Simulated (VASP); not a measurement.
**Si2Sn: single point with PBE**

Si2Sn, a slab with vacuum:

```
CELL_PARAMETERS angstrom
2.96326 0.00000 0.00000
-1.48163 2.56626 0.00000
0.00000 0.00000 14.23452
ATOMIC_POSITIONS crystal
Si 0.33333 0.66667 0.81356
Si 0.33333 0.66667 0.18644
Sn 0.00000 0.00000 0.00000
```

The cell was generated, and may not be a known phase.

* Program: VASP 6.6.1
* Task: single point
* Functional: PBE
* Potentials or basis: VASP PAW PBE potentials, release 64 (Si, Sn_d)
* Cutoff: 500 eV
* k mesh: 8 × 8 × 2
* Occupations: gaussian, width 0.2 eV
* Spin: no spin polarisation
* Dipole correction: no
* Further INCAR settings: ALGO = Normal; EDIFF = 1e-06; NBANDS = 18

```json
{
 "Band gap on the k mesh": "zero (bands 11 and 12 overlap by 4.28 eV)"
}
```

Levels at points of the mesh, in eV from the Fermi level:
```tsv
k point	band 8	band 9	band 10	band 11	band 12	band 13
(0.00, 0.00, 0.00)	-8.81	-4.34	-1.16	2.24	3.86	6.48
(0.50, 0.00, 0.00)	-5.58	-4.15	-3.68	-2.70	0.37	2.21
(0.00, 0.00, 0.50)	-8.81	-4.34	-1.15	2.10	4.62	5.16
(0.50, 0.00, 0.50)	-5.58	-4.15	-3.68	-2.70	0.37	2.21
```

Wall time 31 s on 1 thread of Intel Xeon 8481C, on a shared host, peak memory 0.24 GiB.

Caveat: there is no dipole correction, which matters where the two faces differ; spin-orbit coupling is left out, which moves the levels of the heavy elements.
